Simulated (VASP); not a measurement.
Here is a VASP 6.6.1 calculation.

File INCAR:

```
PREC     = Accurate       # precision mode
ENCUT    = 500            # plane-wave cutoff, eV
EDIFF    = 1E-6           # SCF threshold, eV
ISMEAR   = 1              # smearing method
SIGMA    = 0.03           # smearing width, eV
LREAL    = False          # projectors in reciprocal space
LASPH    = True           # aspherical terms in the spheres
NELM     = 200            # most SCF steps
ALGO     = Normal         # electronic algorithm
ISIF     = 2              # what is computed and relaxed
LWAVE    = False          # write WAVECAR
LCHARG   = True           # write CHGCAR
GGA      = CA             # functional
LELF     = True           # ELF
LVHAR    = True         
NBANDS   = 12             # bands
GGA_COMPAT= False        
LMAXMIX  = 6              # l up to which the mixer works
```

KPOINTS

```
Automatic mesh
0
Gamma
  12 12 12
```

POSCAR

```
Ce
1.0
    0.0000000000      2.2649297842      2.2649297842
    2.2649297842      0.0000000000      2.2649297842
    2.2649297842      2.2649297842      0.0000000000
Ce
1
Direct
    0.0000000000      0.0000000000      0.0000000000
```

Potentials or basis: VASP PAW LDA potentials, release 64 (Ce).

The run is started by

```sh
$ cat potpaw_LDA.64/Ce/POTCAR > POTCAR
$ mpirun -np 1 vasp_std > vasp.out
```

**Question.** Estimate the band gap on the k mesh.

**Answer.** Zero (bands 6 and 7 overlap by 0.31 eV).

**Question.** Predict the pressure.

**Answer.** -0.9 GPa.

Caveat: spin-orbit coupling is left out, which moves the levels of the heavy elements; semilocal functionals describe open f shells poorly, which spoils levels, moments and volumes. Spin polarisation is off, so any magnetic state and its effect on volume and gap are missing.

Cost: the LDA single point behind this needed 54 s on one MPI rank of Intel Xeon 8259CL. The host was shared with other jobs, which can slow a run.
